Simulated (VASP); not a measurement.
# SnO (P4/nmm) in VASP: notebook

SnO is run at these levels: PBE, r2SCAN; tasks: single point.

Everything below comes from runs of VASP 6.6.1. Logs are shortened: lines on timing, memory, paths and dates and some standing lists are left out, and cuts for length are marked.

### 1 The cell of the first run

Symmetry: P4/nmm, No. 129, tetragonal system. The conventional cell has a = 3.888 Å, b = 3.888 Å, c = 4.983 Å, α = 90.00°, β = 90.00°, γ = 90.00°. Sn (site symmetry 4mm) has 4 O at 2.27 Å within 3.0 Å. Within 3.0 Å of O (site symmetry -4m2) lie 4 Sn at 2.27 Å and 4 O at 2.75 Å.

### 2 Single point, PBE

INCAR

```
SYSTEM = SnO
PREC = Accurate
ENCUT = 520
EDIFF = 1E-6
ISMEAR = -1
SIGMA = 0.05
LREAL = .FALSE.
LASPH = .TRUE.
NELM = 100
ALGO = Normal
ISIF = 2
LWAVE = .FALSE.
LCHARG = .TRUE.
GGA = PE
LELF = .TRUE.
LVHAR = .TRUE.
NBANDS = 28
```

KPOINTS

```
Automatic mesh
0
G
  7 7 6
  0 0 0
```

POSCAR

```
SnO
1.0
    3.8884925471      0.0000000000      0.0000000000
    0.0000000000      3.8884925471      0.0000000000
    0.0000000000      0.0000000000      4.9827594627
Sn O
2 2
Direct
    0.5000000000      0.0000000000      0.7646261400
    0.0000000000      0.5000000000      0.2353738600
    0.0000000000      0.0000000000      0.0000000000
    0.5000000000      0.5000000000      0.0000000000
```

Potentials or basis: VASP PAW PBE potentials, release 64 (Sn_d, O).

Launch:

```sh
cat potpaw_PBE.64/Sn_d/POTCAR potpaw_PBE.64/O/POTCAR > POTCAR
mpirun -np 1 vasp_std > vasp.out
```

OUTCAR:

```text
SYSTEM = SnO
   PREC = Accurate
   ENCUT = 520
   EDIFF = 1E-6
   ISMEAR = -1
   LREAL = .FALSE.
   LASPH = .TRUE.
   NELM = 100
   ISIF = 2
   GGA = PE

 ion  position               nearest neighbor table
   1  0.500  0.000  0.765-   3 2.27   4 2.27   4 2.27   3 2.27   2 3.61   2 3.61   2 3.61   2 3.61

   2  0.000  0.500  0.235-   3 2.27   4 2.27   3 2.27   4 2.27   1 3.61   1 3.61   1 3.61   1 3.61

   3  0.000  0.000  0.000-   1 2.27   2 2.27   2 2.27   1 2.27
   4  0.500  0.500  0.000-   1 2.27   2 2.27   1 2.27   2 2.27

  LATTYP: Found a simple tetragonal cell.
 ALAT       =     3.8884925471
 C/A-ratio  =     1.2814116016

  Lattice vectors:

 A1 = (   3.8884925471,   0.0000000000,   0.0000000000)
 A2 = (   0.0000000000,   3.8884925471,   0.0000000000)
 A3 = (   0.0000000000,   0.0000000000,   4.9827594627)

Analysis of symmetry for initial positions (statically):
=====================================================================
 Subroutine PRICEL returns:
 Original cell was already a primitive cell.

 Routine SETGRP: Setting up the symmetry group for a
 simple tetragonal supercell.

 Subroutine GETGRP returns: Found 16 space group operations
 (whereof  8 operations were pure point group operations)
 out of a pool of 16 trial point group operations.

The static configuration has the point symmetry D_2d.
 The point group associated with its full space group is D_4h.

Analysis of symmetry for dynamics (positions and initial velocities):
=====================================================================
 Subroutine PRICEL returns:
 Original cell was already a primitive cell.

 Routine SETGRP: Setting up the symmetry group for a
 simple tetragonal supercell.

 Subroutine GETGRP returns: Found 16 space group operations
 (whereof  8 operations were pure point group operations)
 out of a pool of 16 trial point group operations.

The dynamic configuration has the point symmetry D_2d.
 The point group associated with its full space group is D_4h.

 Subroutine INISYM returns: Found 16 space group operations
 (whereof  8 operations are pure point group operations),
 and found     1 'primitive' translations

----------------------------------------------------------------------------------------

                                     Primitive cell

  volume of cell :      75.3412

  direct lattice vectors                    reciprocal lattice vectors
     3.888492547  0.000000000  0.000000000     0.257169067  0.000000000  0.000000000
     0.000000000  3.888492547  0.000000000     0.000000000  0.257169067  0.000000000
     0.000000000  0.000000000  4.982759463     0.000000000  0.000000000  0.200692008

  length of vectors
     3.888492547  3.888492547  4.982759463     0.257169067  0.257169067  0.200692008

  position of ions in fractional coordinates (direct lattice)
     0.500000000  0.000000000  0.764626140
     0.000000000  0.500000000  0.235373860
     0.000000000  0.000000000  0.000000000
     0.500000000  0.500000000  0.000000000

  ion indices of the primitive-cell ions
   primitive index   ion index
                 1           1
                 2           2
                 3           3
                 4           4

----------------------------------------------------------------------------------------

 KPOINTS: Automatic mesh

Automatic generation of k-mesh.
 Grid dimensions read from file:
 generate k-points for:    7    7    6

 Generating k-lattice:

  Cartesian coordinates                     Fractional coordinates (reciprocal lattice)
     0.036738438  0.000000000  0.000000000     0.142857143  0.000000000  0.000000000
     0.000000000  0.036738438  0.000000000     0.000000000  0.142857143  0.000000000
     0.000000000  0.000000000  0.033448668     0.000000000  0.000000000  0.166666667

  Length of vectors
     0.036738438  0.036738438  0.033448668

  Shift w.r.t. Gamma in fractional coordinates (k-lattice)
     0.000000000  0.000000000  0.000000000

 Subroutine IBZKPT returns following result:
 ===========================================

 Found     40 irreducible k-points:

 Following reciprocal coordinates:
            Coordinates               Weight
  0.000000  0.000000  0.000000      1.000000
  0.142857  0.000000  0.000000      4.000000
  0.285714  0.000000  0.000000      4.000000
  0.428571  0.000000  0.000000      4.000000
  0.142857  0.142857  0.000000      4.000000
  0.285714  0.142857  0.000000      8.000000
[... 16 lines left out ...]
  0.285714  0.000000  0.333333      8.000000
  0.428571  0.000000  0.333333      8.000000
 [... further k-points ...]
   k-points           NKPTS =     40   k-points in BZ     NKDIM =     40   number of bands    NBANDS=     28
   number of dos      NEDOS =    301   number of ions     NIONS =      4
   total plane-waves  NPLWV =  36000
   dimension x,y,z NGX =    30 NGY =   30 NGZ =   40
   dimension x,y,z NGXF=    60 NGYF=   60 NGZF=   80
   ions per type =               2   2
   NGX,Y,Z   is equivalent  to a cutoff of  12.83, 12.83, 13.35 a.u.
   NGXF,Y,Z  is equivalent  to a cutoff of  25.65, 25.65, 26.69 a.u.
 SYSTEM =  SnO
   PREC   = accura    normal or accurate (medium, high low for compatibility)
   ISTART =      0    job   : 0-new  1-cont  2-samecut
   ICHARG =      2    charge: 1-file 2-atom 10-const
   ISPIN  =      1    spin polarized calculation?
   LNONCOLLINEAR =      F non collinear calculations
   LSORBIT =      F    spin-orbit coupling
   LASPH  =      T    aspherical Exc in radial PAW
   ENCUT  =  520.0 eV  38.22 Ry    6.18 a.u.   7.23  7.23  9.26*2*pi/ulx,y,z
   NELM   =    100;   NELMIN=  2; NELMDL= -5     # of ELM steps
   EDIFF  = 0.1E-05   stopping-criterion for ELM
   LREAL  =      F    real-space projection
   EDIFFG = 0.1E-04   stopping-criterion for IOM
   NSW    =      0    number of steps for IOM
   IBRION =     -1    ionic relax: 0-MD 1-quasi-New 2-CG
   NFREE  =      0    steps in history (QN), initial steepest desc. (CG)
   ISIF   =      2    stress and relaxation
   ISYM   =      2    0-nonsym 1-usesym 2-fastsym
   POTIM  = 0.5000    time-step for ionic-motion
   TEBEG  =    0.0;   TEEND  =   0.0 temperature during run
   PSTRESS=    0.0 pullay stress
   NELECT =      40.0000    total number of electrons
   NUPDOWN=      -1.0000    fix difference up-down
   EMIN   =  10.00;   EMAX   =-10.00  energy-range for DOS
   EFERMI =   0.00;   METHOD = LEGACY
   ISMEAR =    -1;   SIGMA  =   0.05  broadening in eV -4-tet -1-fermi 0-gaus
   EFERMI_NEDOS =   21; number of points for ismear=-14 and -15
   IALGO  =     38    algorithm
   IMIX   =      4    mixing-type and parameters
     AMIX     =   0.40;   BMIX     =  1.00
     AMIX_MAG =   1.60;   BMIX_MAG =  1.00
  volume/ion in A,a.u.               =      18.84       127.11
  Fermi-wavevector in a.u.,A,eV,Ry     =   1.325615  2.505049 23.908900  1.757255
  Thomas-Fermi vector in A             =   2.455063
   LORBIT       =      0    0 simple, 1 ext, 2 COOP (PROOUT), +10 PAW based schemes
   GGA     = PE    functional components
   LHFCALC =     F    Hartree Fock is set to
   AEXX    =    0.0000 exact exchange contribution
   IVDW    =     0    specifies the selected vdW correction
   LEPSILON=     F    determine dielectric tensor
   LRPA    =     F    only Hartree local field effects (RPA)
 non-spin polarized calculation
  energy-cutoff  :      520.00
  volume of cell :       75.34
 maximum number of plane-waves:      2040
 NGX is ok and might be reduce to    30
   NGX = 15   NGY = 15   NGZ = 19

 number of electron      39.9999989 magnetization

 Free energy of the ion-electron system (eV)
  ---------------------------------------------------
  ext. energy  EPLUGINS =         0.00000000
  ---------------------------------------------------
  free energy    TOTEN  =       -22.71810687 eV

  energy without entropy =      -22.71805100  energy(sigma->0) =      -22.71807894

 E-fermi :   6.4409     XC(G=0):  -9.8805

 val. band max:        6.1527739648   @ k =   0.0000   0.0000   0.0000
 cond. band min:       6.7343364874   @ k =   0.4286   0.4286   0.0000
 fundamental gap:      0.5815625226
 Fermi energy:         6.4408673567

 k-point     1 :       0.0000    0.0000    0.0000
  band No.  band energies     occupation
      1     -15.5341      2.00000
      2     -15.2073      2.00000
      3     -15.2050      2.00000
      4     -15.2050      2.00000
      5     -15.1800      2.00000
      6     -15.1645      2.00000
[... 20 lines left out ...]
     27      12.9624      0.00000
     28      13.4806      0.00000

 k-point     2 :       0.1429    0.0000    0.0000
  band No.  band energies     occupation
      1     -15.5238      2.00000
      2     -15.2074      2.00000
      3     -15.2021      2.00000
      4     -15.2016      2.00000
      5     -15.1813      2.00000
      6     -15.1609      2.00000
[... 20 lines left out ...]
     27      13.2048      0.00000
     28      14.7992      0.00000

 k-point     3 :       0.2857    0.0000    0.0000
  band No.  band energies     occupation
      1     -15.4951      2.00000
      2     -15.2792      2.00000
      3     -15.1937      2.00000
      4     -15.1932      2.00000
      5     -15.1838      2.00000
      6     -15.1757      2.00000
[... 20 lines left out ...]
     27      13.5558      0.00000
     28      16.8633      0.00000

 k-point     4 :       0.4286    0.0000    0.0000
  band No.  band energies     occupation
      1     -15.4481      2.00000
      2     -15.3758      2.00000
      3     -15.1873      2.00000
      4     -15.1855      2.00000
      5     -15.1816      2.00000
      6     -15.1739      2.00000
[... 578 lines left out ...]
     27      13.9049      0.00000
     28      15.0081      0.00000

 k-point    23 :       0.2857    0.0000    0.3333
  band No.  band energies     occupation
      1     -15.4933      2.00000
      2     -15.2951      2.00000
      3     -15.2029      2.00000
      4     -15.1867      2.00000
      5     -15.1812      2.00000
      6     -15.1790      2.00000
[... 20 lines left out ...]
     27      14.3911      0.00000
     28      16.4120      0.00000

 k-point    24 :       0.4286    0.0000    0.3333
  band No.  band energies     occupation
      1     -15.4530      2.00000
      2     -15.3871      2.00000
      3     -15.2055      2.00000
      4     -15.1995      2.00000
      5     -15.1756      2.00000
      6     -15.1730      2.00000
[... 20 lines left out ...]
     27      14.9544      0.00000
     28      15.7970      0.00000

 [... further k-points ...]

------------------------ aborting loop because EDIFF is reached ----------------------------------------

  FORCE on cell =-STRESS in cart. coord.  units (eV):
  Direction    XX          YY          ZZ          XY          YZ          ZX
  --------------------------------------------------------------------------------------
  -------------------------------------------------------------------------------------
  Total       -0.6973093     -0.6973093     -0.5482912      0.0000000      0.0000000      0.0000000
  in kB      -14.8287160    -14.8287160    -11.6597543      0.0000000      0.0000000      0.0000000
  external PRESSURE =     -13.7723954 kB  Pullay stress =       0.0000000 kB

 VOLUME and BASIS-vectors are now :
 -----------------------------------------------------------------------------
  energy-cutoff  :      520.00
  volume of cell :       75.34
      direct lattice vectors                 reciprocal lattice vectors
     3.888492547  0.000000000  0.000000000     0.257169067  0.000000000  0.000000000
     0.000000000  3.888492547  0.000000000     0.000000000  0.257169067  0.000000000
     0.000000000  0.000000000  4.982759463     0.000000000  0.000000000  0.200692008

 POSITION                                       TOTAL-FORCE (eV/Angst)
 -----------------------------------------------------------------------------------
      1.94425      0.00000      3.80995         0.000000     -0.000000      0.312337
      0.00000      1.94425      1.17281        -0.000000     -0.000000     -0.312337
      0.00000      0.00000      0.00000         0.000000     -0.000000      0.000000
      1.94425      1.94425      0.00000         0.000000      0.000000      0.000000
 -----------------------------------------------------------------------------------
    total drift:                                0.000000      0.000000      0.000000

  FREE ENERGIE OF THE ION-ELECTRON SYSTEM (eV)
  ---------------------------------------------------
  free  energy   TOTEN  =       -22.7181068737 eV

  energy  without entropy=      -22.7180510043  energy(sigma->0) =      -22.71807894
```

Wall time 1.9 min (1 thread of Intel Xeon 8259CL, shared host); peak memory 0.22 GiB.

Results:

| Item | Value |
| --- | --- |
| Free energy | -22.7181 eV |
| Pressure | -1.4 GPa |
| Largest force | 0.312 eV/Å |
| Band gap on the k mesh | 0.58 eV (least direct gap 1.97 eV) |

Forces in eV/Å, atoms in the order of the input:
```
Sn   0.000  0.000  0.312
Sn   0.000  0.000 -0.312
O    0.000  0.000  0.000
O    0.000  0.000  0.000
```

Caveat: semilocal functionals underestimate gaps, and a narrow one can read as zero; spin-orbit coupling is left out, which moves the levels of the heavy elements.

(Continued in part 2 of 2.)
